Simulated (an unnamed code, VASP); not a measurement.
## Si3F in VASP and in the unnamed code

The input INCAR:

```
SYSTEM = Si3F
  PREC = Accurate
  ENCUT = 600
  EDIFF = 1E-6
  ISMEAR = 0
  SIGMA = 0.1
  LREAL = .FALSE.
  LASPH = .TRUE.
  NELM = 80
  ALGO = Normal
  ISIF = 3
  LWAVE = .FALSE.
  LCHARG = .FALSE.
  GGA = PE
  IBRION = 2
  NSW = 90
  EDIFFG = -0.04
```

File KPOINTS:

```
Automatic mesh
0
G
  4 4 4
  0 0 0
```

File POSCAR:

```
Si3F
1.0
    3.7874183100      0.0000000000      0.0000000000
    0.0000000000      3.7874183100      0.0000000000
    0.0000000000      0.0000000000      3.7484888300
Si F
3 1
Direct
    0.0000000000      0.5000000000      0.5000000000
    0.5000000000      0.0000000000      0.5000000000
    0.5000000000      0.5000000000      0.0000000000
    0.0000000000      0.0000000000      0.0000000000
```

Input for the unnamed code:

```yaml
crystal:
  lattice:
    - [3.78741831, 0.0, 0.0]
    - [0.0, 3.78741831, 0.0]
    - [0.0, 0.0, 3.74848883]
  atoms:
    - { symbol: Si, position: [0.0, 0.5, 0.5] }
    - { symbol: Si, position: [0.5, 0.0, 0.5] }
    - { symbol: Si, position: [0.5, 0.5, 0.0] }
    - { symbol: F, position: [0.0, 0.0, 0.0] }
basis:
  ecutwfc: 420
kpoints:
  mp_grid: { grid: [4, 4, 4] }
hamiltonian:
  xc: pbe
scf:
  occupations: { method: gaussian, width: 0.1 }
  lower_state_search: "off"
output:
  forces: true
  stress: true
  eigenvalues: true
relax:
  adjacent_minimum: "off"
  f_tol: 0.04
  max_steps: 70
  cell: { stress_tol: 0.4 }
```

Change from the starting cell: species swapped into the Cu3Pd type (P4/mmm, No. 123).

Alike in both runs: task relaxation of cell and atoms; functional PBE; k mesh 4 × 4 × 4; occupations gaussian, width 0.1 eV; no spin polarisation.

```csv
,VASP,unnamed code
version,VASP 6.6.1,unnamed code
potentials or method,"VASP PAW PBE potentials, release 64 (Si, F)","scalar-relativistic, plane waves, PAW"
plane-wave cutoff (eV),600,420
valence electrons in the cell,19,19
```

|  | VASP | unnamed code | unnamed code less VASP |
| --- | --- | --- | --- |
| gap on the k mesh at the Fermi level, each at its own relaxed structure (eV) | none | none | - |
| relaxed volume (Å³/atom) | 14.10 | 14.09 | -0.011 |
| relaxed length of the cell vector where the two differ most in proportion (Å) | 3.812 | 3.818 | +0.0063 |

A gap of «none» marks a metal or a gap that the smearing closes.

The k mesh is coarse, so the values compare programs but aren't converged.

Time and hardware:

- unnamed code: 4.4 s of wall time on 1 thread of an Arm Neoverse V1, started by `dft run input.yaml --threads 1 --pin off --max-ram 2560MiB --backend cpu --events-out ev --progress --plain --runs-dir out`.

Each run was timed once on a host shared with other jobs, which can slow it. The unnamed code's time covers its whole relaxation, of 4 steps. The unnamed code was a development build. These times show the scale of the cost.
